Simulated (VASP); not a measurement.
# MoS2 (C2/m) in VASP: a series of runs

The runs below take MoS2 through single point, with PBE.

Program: VASP 6.6.1. These are calculated values, not measurements. Logs are shortened: lines on timing, memory, paths and dates and some standing lists are left out, and cuts for length are marked.

## Step 1: The cell of the first run

It takes space group C2/m (No. 12, monoclinic). The conventional cell has a = 5.518 Å, b = 3.186 Å, c = 14.540 Å, α = 90.00°, β = 93.63°, γ = 90.00°. Mo (site symmetry m) has 6 S at 2.41 Å and 6 Mo at 3.19 Å within 3.2 Å. Within 3.2 Å of S (site symmetry m) lie 3 Mo at 2.41 Å and 7 S at 3.13 to 3.19 Å. S (site symmetry m) has 3 Mo at 2.41 Å and 7 S at 3.13 to 3.19 Å within 3.2 Å.

## Step 2: Single point, PBE (the part above a cut slid along it)

The input, INCAR:

```
  PREC = Accurate
  ENCUT = 500
  EDIFF = 1E-6
  ISMEAR = 0
  SIGMA = 0.05
  LREAL = False
  LASPH = True
  NELM = 120
  ALGO = Normal
  ISIF = 2
  LWAVE = False
  LCHARG = False
  GGA = PE
  NBANDS = 35
  GGA_COMPAT = False
```

The input, KPOINTS:

```
Automatic mesh
0
Gamma
  10 10 2
```

The input, POSCAR:

```
MoS2
1.0
   -3.1855822414      0.0000000000      0.0000000000
   -1.5927911207     -2.7587951469      0.0000000000
   -0.7965548395     -0.4598911510     14.5104568311
Mo S
2 4
Direct
    0.2916583333      0.2916583333      0.2500000000
    0.5416416667      0.5416416667      0.7500000000
    0.2262593944      0.2262593944      0.6423151704
    0.6429427278      0.6429427278      0.1423151704
    0.1903572722      0.1903572722      0.8576848296
    0.6070406056      0.6070406056      0.3576848296
```

Potentials or basis: VASP PAW PBE potentials, release 64 (Mo_sv, S).

The run is started by

```console
cat potpaw_PBE.64/Mo_sv/POTCAR potpaw_PBE.64/S/POTCAR > POTCAR
mpirun -np 1 vasp_std > vasp.out
```

OUTCAR:

```text
PREC = Accurate
   ENCUT = 500
   EDIFF = 1E-6
   ISMEAR = 0
   LREAL = False
   LASPH = True
   NELM = 120
   ISIF = 2
   GGA = PE

 ion  position               nearest neighbor table
   1  0.292  0.292  0.250-   4 2.41   4 2.41   6 2.41   6 2.41   6 2.41   4 2.41
   2  0.542  0.542  0.750-   5 2.41   5 2.41   3 2.41   3 2.41   3 2.41   5 2.41
   3  0.226  0.226  0.642-   2 2.41   2 2.41   2 2.41
   4  0.643  0.643  0.142-   1 2.41   1 2.41   1 2.41
   5  0.190  0.190  0.858-   2 2.41   2 2.41   2 2.41
   6  0.607  0.607  0.358-   1 2.41   1 2.41   1 2.41

  LATTYP: Found a base centered monoclinic cell.
 ALAT       =     5.5175902938
 B/A-ratio  =     0.5773502692
 C/A-ratio  =     2.6351320425
 COS(beta)  =    -0.0632605871

  Lattice vectors:

 A1 = (   3.1855822414,   0.0000000000,   0.0000000000)
 A2 = (   1.5927911207,   2.7587951469,   0.0000000000)
 A3 = (  -0.7965548395,  -0.4598911510,  14.5104568311)

Analysis of symmetry for initial positions (statically):
=====================================================================
 Subroutine PRICEL returns:
 Original cell was already a primitive cell.

 Routine SETGRP: Setting up the symmetry group for a
 base centered monoclinic supercell.

 Subroutine GETGRP returns: Found  4 space group operations
 (whereof  2 operations were pure point group operations)
 out of a pool of  4 trial point group operations.

The static configuration has the point symmetry C_1h.
 The point group associated with its full space group is C_2h.

Analysis of symmetry for dynamics (positions and initial velocities):
=====================================================================
 Subroutine PRICEL returns:
 Original cell was already a primitive cell.

 Routine SETGRP: Setting up the symmetry group for a
 base centered monoclinic supercell.

 Subroutine GETGRP returns: Found  4 space group operations
 (whereof  2 operations were pure point group operations)
 out of a pool of  4 trial point group operations.

The dynamic configuration has the point symmetry C_1h.
 The point group associated with its full space group is C_2h.

 Subroutine INISYM returns: Found  4 space group operations
 (whereof  2 operations are pure point group operations),
 and found     1 'primitive' translations

----------------------------------------------------------------------------------------

                                     Primitive cell

[... 100 lines left out ...]
   EDIFFG = 0.1E-04   stopping-criterion for IOM
   NSW    =      0    number of steps for IOM
   IBRION =     -1    ionic relax: 0-MD 1-quasi-New 2-CG
   NFREE  =      0    steps in history (QN), initial steepest desc. (CG)
   ISIF   =      2    stress and relaxation
   ISYM   =      2    0-nonsym 1-usesym 2-fastsym
   POTIM  = 0.5000    time-step for ionic-motion
   TEBEG  =    0.0;   TEEND  =   0.0 temperature during run
   PSTRESS=    0.0 pullay stress
   NELECT =      52.0000    total number of electrons
   NUPDOWN=      -1.0000    fix difference up-down
   EMIN   =  10.00;   EMAX   =-10.00  energy-range for DOS
   EFERMI =   0.00;   METHOD = LEGACY
   ISMEAR =     0;   SIGMA  =   0.05  broadening in eV -4-tet -1-fermi 0-gaus
   EFERMI_NEDOS =   21; number of points for ismear=-14 and -15
   IALGO  =     38    algorithm
   IMIX   =      4    mixing-type and parameters
     AMIX     =   0.40;   BMIX     =  1.00
     AMIX_MAG =   1.60;   BMIX_MAG =  1.00
  volume/ion in A,a.u.               =      21.25       143.43
  Fermi-wavevector in a.u.,A,eV,Ry     =   1.213984  2.294096 20.051671  1.473756
  Thomas-Fermi vector in A             =   2.349418
   LORBIT       =      0    0 simple, 1 ext, 2 COOP (PROOUT), +10 PAW based schemes
   GGA     = PE    functional components
   LHFCALC =     F    Hartree Fock is set to
   AEXX    =    0.0000 exact exchange contribution
   IVDW    =     0    specifies the selected vdW correction
   LEPSILON=     F    determine dielectric tensor
   LRPA    =     F    only Hartree local field effects (RPA)
 non-spin polarized calculation
 Gauss-broadening in eV      SIGMA  =   0.05
  energy-cutoff  :      500.00
  volume of cell :      127.52
 maximum number of plane-waves:      3259
   NGX = 11   NGY = 11   NGZ = 53

 number of electron      52.0000001 magnetization

 Free energy of the ion-electron system (eV)
  ---------------------------------------------------
  ext. energy  EPLUGINS =         0.00000000
  ---------------------------------------------------
  free energy    TOTEN  =       -43.71386286 eV

  energy without entropy =      -43.71386286  energy(sigma->0) =      -43.71386286

 E-fermi :   5.4302     XC(G=0):  -9.5832

 val. band max:        5.0354296834   @ k =   0.0000   0.0000   0.0000
 cond. band min:       6.5858613326   @ k =  -0.3000   0.3000  -0.0000
 fundamental gap:      1.5504316492
 Fermi energy:         5.4301713408

 k-point     1 :       0.0000    0.0000    0.0000
  band No.  band energies     occupation
      1     -56.0746      2.00000
      2     -56.0746      2.00000
      3     -30.2118      2.00000
      4     -30.2118      2.00000
      5     -30.0106      2.00000
      6     -30.0106      2.00000
[... 901 lines left out ...]
     34       9.1268      0.00000
     35      12.1748      0.00000

 [... further k-points ...]

------------------------ aborting loop because EDIFF is reached ----------------------------------------

  FORCE on cell =-STRESS in cart. coord.  units (eV):
  Direction    XX          YY          ZZ          XY          YZ          ZX
  --------------------------------------------------------------------------------------
  -------------------------------------------------------------------------------------
  Total       -0.0994105     -0.0964523     -0.0931470     -0.0025618      0.0023418      0.0040560
  in kB       -1.2489737     -1.2118082     -1.1702804     -0.0321863      0.0294215      0.0509594
  external PRESSURE =      -1.2103541 kB  Pullay stress =       0.0000000 kB

 VOLUME and BASIS-vectors are now :
 -----------------------------------------------------------------------------
  energy-cutoff  :      500.00
  volume of cell :      127.52
      direct lattice vectors                 reciprocal lattice vectors
    -3.185582241  0.000000000  0.000000000    -0.313914357  0.181238538 -0.011488267
    -1.592791121 -2.758795147  0.000000000     0.000000000 -0.362477077 -0.011488267
    -0.796554839 -0.459891151 14.510456831     0.000000000  0.000000000  0.068915818

 POSITION                                       TOTAL-FORCE (eV/Angst)
 -----------------------------------------------------------------------------------
     -1.59279     -0.91960      3.62761         0.000487      0.000281      0.000008
     -3.18558     -1.83920     10.88284        -0.000487     -0.000281     -0.000008
     -1.59279     -0.91960      9.32029         0.000087      0.000050      0.015293
     -3.18558     -1.83920      2.06506         0.000447      0.000258      0.018349
     -1.59279     -0.91960     12.44540        -0.000447     -0.000258     -0.018349
     -3.18558     -1.83920      5.19017        -0.000087     -0.000050     -0.015293
 -----------------------------------------------------------------------------------
    total drift:                                0.000000      0.000000      0.000000

  FREE ENERGIE OF THE ION-ELECTRON SYSTEM (eV)
  ---------------------------------------------------
  free  energy   TOTEN  =       -43.7138628553 eV

  energy  without entropy=      -43.7138628553  energy(sigma->0) =      -43.71386286
```

OSZICAR:

```text
N       E                     dE             d eps       ncg     rms          rms(c)
DAV:   1     0.427666822792E+03    0.42767E+03   -0.28474E+04  4852   0.134E+03
DAV:   2    -0.237604252903E+02   -0.45143E+03   -0.43689E+03  5314   0.349E+02
DAV:   3    -0.462594431724E+02   -0.22499E+02   -0.22106E+02  5412   0.708E+01
DAV:   4    -0.467480119296E+02   -0.48857E+00   -0.48722E+00  5189   0.106E+01
DAV:   5    -0.467598085363E+02   -0.11797E-01   -0.11794E-01  5211   0.167E+00    0.332E+01
DAV:   6    -0.445426584415E+02    0.22172E+01   -0.13170E+01  4735   0.228E+01    0.125E+01
DAV:   7    -0.440861367214E+02    0.45652E+00   -0.57689E+00  4745   0.148E+01    0.795E+00
DAV:   8    -0.437146204872E+02    0.37152E+00   -0.85655E-01  4841   0.624E+00    0.271E+00
DAV:   9    -0.437211754252E+02   -0.65549E-02   -0.10320E-01  4963   0.156E+00    0.122E+00
DAV:  10    -0.437139089705E+02    0.72665E-02   -0.30580E-02  4759   0.119E+00    0.400E-01
DAV:  11    -0.437139980425E+02   -0.89072E-04   -0.18079E-03  4771   0.231E-01    0.214E-01
DAV:  12    -0.437138341097E+02    0.16393E-03   -0.72185E-04  4866   0.153E-01    0.719E-02
DAV:  13    -0.437138516490E+02   -0.17539E-04   -0.20975E-04  5137   0.677E-02    0.249E-02
DAV:  14    -0.437138612115E+02   -0.95625E-05   -0.19313E-05  4186   0.245E-02    0.102E-02
DAV:  15    -0.437138624318E+02   -0.12203E-05   -0.15252E-06  3809   0.600E-03    0.491E-03
DAV:  16    -0.437138628553E+02   -0.42346E-06   -0.59252E-07  3258   0.422E-03
   1 F= -.43713863E+02 E0= -.43713863E+02  d E =-.120362E-30
```

Run time: 7.5 min. Hardware: 1 thread of Oxide Virtual Turin-like, shared host; peak memory 0.32 GiB.

Results:

```yaml
Free_energy: -43.7139 eV
Pressure: -0.1 GPa
Largest_force: 0.018 eV/Å
Band_gap_on_the_k_mesh: 1.55 eV (least direct gap 1.91 eV)
```

Forces on the atoms (eV/Å):
```
Mo   0.000  0.000  0.000
Mo   0.000  0.000  0.000
S    0.000  0.000  0.015
S    0.000  0.000  0.018
S    0.000  0.000 -0.018
S    0.000  0.000 -0.015
```

Caveat: the cell differs from its parent crystal (the part above a cut slid along it); this functional lacks dispersion, which binds layers or chains, so the pressure and a relaxed spacing across them are unreliable. A k mesh can miss the band edges.

## Step 3: Single point, PBE (the part above a cut slid along it)

The input, INCAR:

```
PREC = Accurate ; ENCUT = 500
EDIFF = 1E-6 ; ISMEAR = 0
SIGMA = 0.05 ; LREAL = False
LASPH = True ; NELM = 120
ALGO = Normal ; ISIF = 2
LWAVE = False ; LCHARG = True
GGA = PE ; LELF = True
LVHAR = True ; NBANDS = 35
GGA_COMPAT = False
```

KPOINTS is that of step 2.

The input, POSCAR:

```
MoS2
1.0
   -3.1855822414      0.0000000000      0.0000000000
   -1.5927911207     -2.7587951469      0.0000000000
   -2.3891866811     -1.3793975734     14.5104568311
Mo S
2 4
Direct
    0.2083333333      0.2083333333      0.2500000000
    0.2916666667      0.2916666667      0.7500000000
    0.0121757481      0.0121757481      0.6423151704
    0.5955090815      0.5955090815      0.1423151704
   -0.0955090815     -0.0955090815      0.8576848296
    0.4878242519      0.4878242519      0.3576848296
```

Potentials or basis: VASP PAW PBE potentials, release 64 (Mo_sv, S).

The run is started by

```console
cat potpaw_PBE.64/Mo_sv/POTCAR potpaw_PBE.64/S/POTCAR > POTCAR
mpirun -np 1 vasp_std > vasp.out
```

Wall time 7.1 min (1 thread of Oxide Virtual Turin-like, shared host); peak memory 0.33 GiB.

It converged, with:

```
Free energy            : -43.7126 eV
Pressure               : -0.1 GPa
Largest force          : 0.022 eV/Å
Band gap on the k mesh : 1.55 eV (least direct gap 1.91 eV)
```

Forces in eV/Å, atoms in the order of the input:
```
Mo   0.001  0.001  0.001
Mo  -0.001 -0.001 -0.001
S    0.000  0.000  0.015
S    0.001  0.001  0.022
S   -0.001 -0.001 -0.022
S    0.000  0.000 -0.015
```

Levels at points of the mesh, in eV from the valence-band top:
```tsv
k point	band 22	band 23	band 24	band 25	band 26	band 27	band 28	band 29	band 30	band 31
(0.00, 0.00, 0.00)	-1.74	-1.74	-1.65	-0.46	0.00	2.51	2.51	2.51	2.51	2.75
(0.50, 0.00, 0.00)	-2.04	-1.23	-1.22	-0.91	-0.83	1.99	2.00	2.49	2.51	3.52
(0.50, 0.50, 0.00)	-2.11	-1.23	-1.21	-0.88	-0.86	1.99	2.00	2.50	2.50	3.62
(0.00, 0.00, 0.50)	-1.74	-1.74	-1.74	-0.19	-0.18	2.51	2.51	2.51	2.51	2.75
(0.50, 0.00, 0.50)	-2.06	-1.23	-1.22	-0.90	-0.84	1.99	2.00	2.48	2.53	3.58
(0.50, 0.50, 0.50)	-2.12	-1.22	-1.22	-0.88	-0.87	1.99	1.99	2.47	2.54	3.49
```

Caveat: the cell differs from its parent crystal (the part above a cut slid along it); this functional lacks dispersion, which binds layers or chains, so the pressure and a relaxed spacing across them are unreliable. A k mesh can miss the band edges.
